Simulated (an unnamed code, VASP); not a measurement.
# Two plane-wave programs on Ta2Al3Sn

File INCAR:

```
PREC     = Accurate       # precision mode
ENCUT    = 600            # plane-wave cutoff, eV
EDIFF    = 1E-7           # SCF threshold, eV
ISMEAR   = 0              # smearing method
SIGMA    = 0.1            # smearing width, eV
LREAL    = F              # projectors in reciprocal space
LASPH    = T              # aspherical terms in the spheres
NELM     = 60             # most SCF steps
ALGO     = Fast           # electronic algorithm
ISIF     = 3              # what is computed and relaxed
LWAVE    = F              # write WAVECAR
LCHARG   = F              # write CHGCAR
GGA      = PE             # functional
IBRION   = 2              # ionic algorithm
NSW      = 90             # ionic steps
EDIFFG   = -0.04          # ionic threshold
```

KPOINTS

```
regular mesh
0
Gamma
  4 4 4
```

POSCAR

```
Ta2Al3Sn
1.0
    3.8297958100      0.0000000000      0.0000000000
    0.0000000000      3.8297958100      0.0000000000
    0.0000000000      0.0000000000      6.3706202000
Ta Al Sn
2 3 1
Direct
    0.5000000000      0.0000000000      0.2671410100
    0.0000000000      0.5000000000      0.7328589900
    0.0000000000      0.0000000000      0.0000000000
    0.5000000000      0.0000000000      0.6756250300
    0.0000000000      0.5000000000      0.3243749700
    0.5000000000      0.5000000000      0.0000000000
```

Input for the unnamed code:

```yaml
crystal:
  lattice:
    - [3.82979581, 0.0, 0.0]
    - [0.0, 3.82979581, 0.0]
    - [0.0, 0.0, 6.3706202]
  atoms:
    - { symbol: Ta, position: [0.5, 0.0, 0.26714101] }
    - { symbol: Ta, position: [0.0, 0.5, 0.73285899] }
    - { symbol: Al, position: [0.0, 0.0, 0.0] }
    - { symbol: Al, position: [0.5, 0.0, 0.67562503] }
    - { symbol: Al, position: [0.0, 0.5, 0.32437497] }
    - { symbol: Sn, position: [0.5, 0.5, 0.0] }
basis:
  ecutwfc: 420
kpoints:
  mp_grid: { grid: [4, 4, 4] }
hamiltonian:
  xc: pbe
scf:
  occupations: { method: gaussian, width: 0.1 }
  lower_state_search: "off"
output:
  forces: true
  stress: true
  eigenvalues: true
relax:
  adjacent_minimum: "off"
  f_tol: 0.04
  max_steps: 70
  cell: { stress_tol: 0.4 }
```

Change from the starting cell: species swapped into the Mn3CoAs2 type (P-4m2, No. 115).

Alike in both runs: task relaxation of cell and atoms; functional PBE; k mesh 4 × 4 × 4; occupations gaussian, width 0.1 eV; no spin polarisation.

|  | VASP | unnamed code |
| --- | --- | --- |
| version | VASP 6.6.1 | unnamed code |
| potentials or method | VASP PAW PBE potentials, release 64 (Ta_pv, Al, Sn_d) | scalar-relativistic, plane waves, PAW |
| plane-wave cutoff (eV) | 600 | 420 |
| valence electrons in the cell | 45 | 49 |

```tsv
	VASP	unnamed code	unnamed code less VASP
gap on the k mesh at the Fermi level, each at its own relaxed structure (eV)	none	none	-
relaxed volume (Å³/atom)	18.28	18.28	+0.001
relaxed length of the cell vector where the two differ most in proportion (Å)	7.209	7.212	+0.0034
```

A gap of «none» marks a metal or a gap that the smearing closes. VASP's potentials hold 45 valence electrons a cell and the unnamed code's 49, so a difference there can come from the potentials and not from the codes.

The k mesh is coarse, so the values compare programs but aren't converged. Neither program's run includes spin-orbit coupling. Noted on VASP's run: the volume moved by over 15 %.

Time and hardware:

- unnamed code: 36 s of wall time on 1 thread of an Intel Xeon Platinum 8259CL (Skylake/Cascade Lake), started by `dft run input.yaml --threads 1 --pin off --max-ram 2560MiB --backend cpu --events-out ev --progress --plain --runs-dir out`.

Each time is that of a single run on a host shared with other jobs, which can slow it. The unnamed code's time covers its whole relaxation, of 6 steps. The unnamed code was a development build.
